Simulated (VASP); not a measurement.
# SiPb (CsCl type) (Pm-3m) in VASP: relaxation of cell and atoms with PBE

Aim: the relaxation of cell and atoms of SiPb (CsCl type) with PBE.

All numbers are computed with VASP 6.6.1; they aren't measurements. Logs are shortened: lines on timing, memory, paths and dates and some standing lists are left out, and cuts for length are marked.

### Step 1. The cell of the first run

Symmetry: Pm-3m, No. 221, cubic system. The conventional cell has a = 3.265 Å, b = 3.265 Å, c = 3.265 Å, α = 90.00°, β = 90.00°, γ = 90.00°. Pb (site symmetry m-3m) has 8 Si at 2.83 Å and 6 Pb at 3.26 Å within 3.7 Å. Within 3.7 Å of Si (site symmetry m-3m) lie 8 Pb at 2.83 Å and 6 Si at 3.26 Å.

### Step 2. Relaxation of cell and atoms, PBE, target pressure 36 GPa, at which the enthalpy is minimised

Contents of INCAR:

```
ALGO = Normal ; EDIFF = 1E-7
EDIFFG = -0.005 ; ENCUT = 500
GGA = PE ; GGA_COMPAT = F
IBRION = 2 ; ISIF = 3
ISMEAR = -1 ; LASPH = T
LCHARG = F ; LREAL = F
LWAVE = F ; NELM = 120
NELMIN = 4 ; NSW = 32
PREC = Accurate ; PSTRESS = 360.0
SIGMA = 0.05
```

Contents of KPOINTS:

```
k-points
0
Gamma
  13 13 13
```

Contents of POSCAR:

```
SiPb
1.0
    3.2649588426      0.0000000000      0.0000000000
    0.0000000000      3.2649588426      0.0000000000
    0.0000000000      0.0000000000      3.2649588426
Pb Si
1 1
Direct
    0.0000000000      0.0000000000      0.0000000000
    0.5000000000      0.5000000000      0.5000000000
```

Potentials or basis: VASP PAW PBE potentials, release 64 (Pb_d, Si).

Launch:

```console
cat potpaw_PBE.64/Pb_d/POTCAR potpaw_PBE.64/Si/POTCAR > POTCAR
mpirun -np 1 vasp_std > vasp.out
```

OUTCAR:

```text
EDIFF = 1E-7
   EDIFFG = -0.005
   ENCUT = 500
   GGA = PE
   IBRION = 2
   ISIF = 3
   ISMEAR = -1
   LASPH = T
   LREAL = F
   NELM = 120
   NELMIN = 4
   NSW = 32
   PREC = Accurate
   PSTRESS = 360.0

 ion  position               nearest neighbor table
   1  0.000  0.000  0.000-   2 2.83   2 2.83   2 2.83   2 2.83   2 2.83   2 2.83   2 2.83   2 2.83

   2  0.500  0.500  0.500-   1 2.83   1 2.83   1 2.83   1 2.83   1 2.83   1 2.83   1 2.83   1 2.83

  LATTYP: Found a simple cubic cell.
 ALAT       =     3.2649588426

  Lattice vectors:

 A1 = (   3.2649588426,   0.0000000000,   0.0000000000)
 A2 = (   0.0000000000,   3.2649588426,   0.0000000000)
 A3 = (   0.0000000000,   0.0000000000,   3.2649588426)

Analysis of symmetry for initial positions (statically):
=====================================================================
 Subroutine PRICEL returns:
 Original cell was already a primitive cell.

 Routine SETGRP: Setting up the symmetry group for a
 simple cubic supercell.

 Subroutine GETGRP returns: Found 48 space group operations
 (whereof 48 operations were pure point group operations)
 out of a pool of 48 trial point group operations.

The static configuration has the point symmetry O_h .

Analysis of symmetry for dynamics (positions and initial velocities):
=====================================================================
 Subroutine PRICEL returns:
 Original cell was already a primitive cell.

 Routine SETGRP: Setting up the symmetry group for a
 simple cubic supercell.

 Subroutine GETGRP returns: Found 48 space group operations
 (whereof 48 operations were pure point group operations)
 out of a pool of 48 trial point group operations.

The dynamic configuration has the point symmetry O_h .

 Subroutine INISYM returns: Found 48 space group operations
 (whereof 48 operations are pure point group operations),
 and found     1 'primitive' translations

----------------------------------------------------------------------------------------

                                     Primitive cell

  volume of cell :      34.8043

  direct lattice vectors                    reciprocal lattice vectors
     3.264958843  0.000000000  0.000000000     0.306282575  0.000000000  0.000000000
     0.000000000  3.264958843  0.000000000     0.000000000  0.306282575  0.000000000
     0.000000000  0.000000000  3.264958843     0.000000000  0.000000000  0.306282575

  length of vectors
     3.264958843  3.264958843  3.264958843     0.306282575  0.306282575  0.306282575

[... 101 lines left out ...]
  volume/ion in A,a.u.               =      17.40       117.44
  Fermi-wavevector in a.u.,A,eV,Ry     =   1.314078  2.483248 23.494569  1.726802
  Thomas-Fermi vector in A             =   2.444356
   LORBIT       =      0    0 simple, 1 ext, 2 COOP (PROOUT), +10 PAW based schemes
   GGA     = PE    functional components
   LHFCALC =     F    Hartree Fock is set to
   AEXX    =    0.0000 exact exchange contribution
   IVDW    =     0    specifies the selected vdW correction
   LEPSILON=     F    determine dielectric tensor
   LRPA    =     F    only Hartree local field effects (RPA)
 conjugate gradient relaxation of ions
 non-spin polarized calculation
  energy-cutoff  :      500.00
  volume of cell :       34.80
 maximum number of plane-waves:       906
 NGX is ok and might be reduce to    24

--------------------------------------- Ionic step        1  -------------------------------------------

 number of electron      17.9999998 magnetization

 Free energy of the ion-electron system (eV)
  ---------------------------------------------------
  ext. energy  EPLUGINS =         0.00000000
  ---------------------------------------------------
  free energy    TOTEN  =        -6.70510541 eV

  energy without entropy =       -6.69434481  energy(sigma->0) =       -6.69972511

------------------------ aborting loop because EDIFF is reached ----------------------------------------

  FORCE on cell =-STRESS in cart. coord.  units (eV):
  Direction    XX          YY          ZZ          XY          YZ          ZX
  --------------------------------------------------------------------------------------
  -------------------------------------------------------------------------------------
  Total        7.7994141      7.7994141      7.7994141      0.0000000     -0.0000000     -0.0000000
  in kB      359.0371816    359.0371816    359.0371816      0.0000000     -0.0000000     -0.0000000
  external PRESSURE =      -0.9628184 kB  Pullay stress =     360.0000000 kB
[... 63 lines left out ...]
--------------------------------------- Ionic step        3  -------------------------------------------

 number of electron      17.9999999 magnetization

 Free energy of the ion-electron system (eV)
  ---------------------------------------------------
  ext. energy  EPLUGINS =         0.00000000
  ---------------------------------------------------
  free energy    TOTEN  =        -6.70074314 eV

  energy without entropy =       -6.68999822  energy(sigma->0) =       -6.69537068

 E-fermi :  11.6523     XC(G=0): -11.8328

 val. band max:       11.6517893845   @ k =   0.3846   0.2308   0.2308
 cond. band min:      11.6532987767   @ k =   0.2308   0.0000   0.0000
 fundamental gap:      0.0015093922
 Fermi energy:        11.6522557138

 k-point     1 :       0.0000    0.0000    0.0000
  band No.  band energies     occupation
      1      -6.0130      2.00000
      2      -6.0130      2.00000
      3      -5.4678      2.00000
      4      -5.4678      2.00000
      5      -5.4678      2.00000
      6      -3.2118      2.00000
      7      10.6944      2.00000
      8      10.7391      2.00000
      9      10.7391      2.00000
     10      10.7391      2.00000
     11      15.4861      0.00000
     12      15.4861      0.00000
     13      23.5610      0.00000
[... 354 lines left out ...]
  band No.  band energies     occupation
      1      -5.8915      2.00000
      2      -5.8296      2.00000
      3      -5.6165      2.00000
      4      -5.5736      2.00000
      5      -5.4338      2.00000
      6       0.5656      2.00000
      7       4.2563      2.00000
      8       6.7808      2.00000
      9      10.1110      2.00000
     10      14.1807      0.00000
     11      16.5247      0.00000
     12      17.5232      0.00000
     13      19.1307      0.00000

 [... further k-points ...]

------------------------ aborting loop because EDIFF is reached ----------------------------------------

  FORCE on cell =-STRESS in cart. coord.  units (eV):
  Direction    XX          YY          ZZ          XY          YZ          ZX
  --------------------------------------------------------------------------------------
  -------------------------------------------------------------------------------------
  Total        7.8176329      7.8176329      7.8176329      0.0000000      0.0000000     -0.0000000
  in kB      360.0770017    360.0770017    360.0770017      0.0000000      0.0000000     -0.0000000
  external PRESSURE =       0.0770017 kB  Pullay stress =     360.0000000 kB
[... 21 lines left out ...]
  energy  without entropy=       -6.6899982200  energy(sigma->0) =       -6.69537068

  enthalpy is  TOTEN    =         1.1152179711 eV   P V=        7.8159611087

 reached required accuracy - stopping structural energy minimisation
```

CONTCAR:

```text
SiPb
   1.00000000000000
     3.2643508014796803    0.0000000000000000   -0.0000000000000000
     0.0000000000000000    3.2643508014796803   -0.0000000000000000
    -0.0000000000000000   -0.0000000000000000    3.2643508014796803
  Pb              Si
     1     1
Direct
     0.0000000000000000    0.0000000000000000    0.0000000000000000
     0.5000000000000000    0.5000000000000000    0.5000000000000000

  0.00000000E+00  0.00000000E+00  0.00000000E+00
  0.00000000E+00  0.00000000E+00  0.00000000E+00
```

Wall time 36 s (1 thread of Intel Xeon (Emerald Rapids), shared host); peak memory 0.17 GiB.

Results:

```yaml
Free_energy: -6.7007 eV
Relaxed_volume: 17.39 Å³/atom
Relaxed_cell: a = 3.264 Å, b = 3.264 Å, c = 3.264 Å, α = 90.00°, β = 90.00°, γ = 90.00°
Space_group_after_relaxing_to_0.1_Å: Pm-3m (No. 221)
Energy_change_on_relaxing_the_run_minimises_the_enthalpy: +2.2 meV/atom
Ionic_steps: 3
Pressure_after_relaxing: 36.0 GPa
```

The path:
```
step  energy change (eV)  largest force (eV/Å)  pressure (GPa)  volume (Å³)
   1              0.0000                0.0000           35.90        34.80
   2              0.0118                0.0000           36.20        34.75
   3              0.0044                0.0000           36.01        34.78
```

Final structure:
```cif
data_structure
_symmetry_space_group_name_H-M 'P 1'
_symmetry_Int_Tables_number 1
_cell_length_a 3.2644
_cell_length_b 3.2644
_cell_length_c 3.2644
_cell_angle_alpha 90.000
_cell_angle_beta 90.000
_cell_angle_gamma 90.000
_cell_volume 34.78
loop_
_atom_site_label
_atom_site_type_symbol
_atom_site_fract_x
_atom_site_fract_y
_atom_site_fract_z
_atom_site_occupancy
Pb1 Pb 0.00000 0.00000 0.00000 1
Si1 Si 0.50000 0.50000 0.50000 1
```

Levels at points of the mesh, in eV from the Fermi level:
```tsv
k point	band 7	band 8	band 9	band 10	band 11	band 12
(0.00, 0.00, 0.00)	-0.96	-0.91	-0.91	-0.91	3.83	3.83
```

Caveat: the cell is relaxed towards a set pressure, so the run minimises the enthalpy, not the energy; the highest band is partly filled, so the run has too few bands; spin-orbit coupling is left out, which moves the levels of the heavy elements.
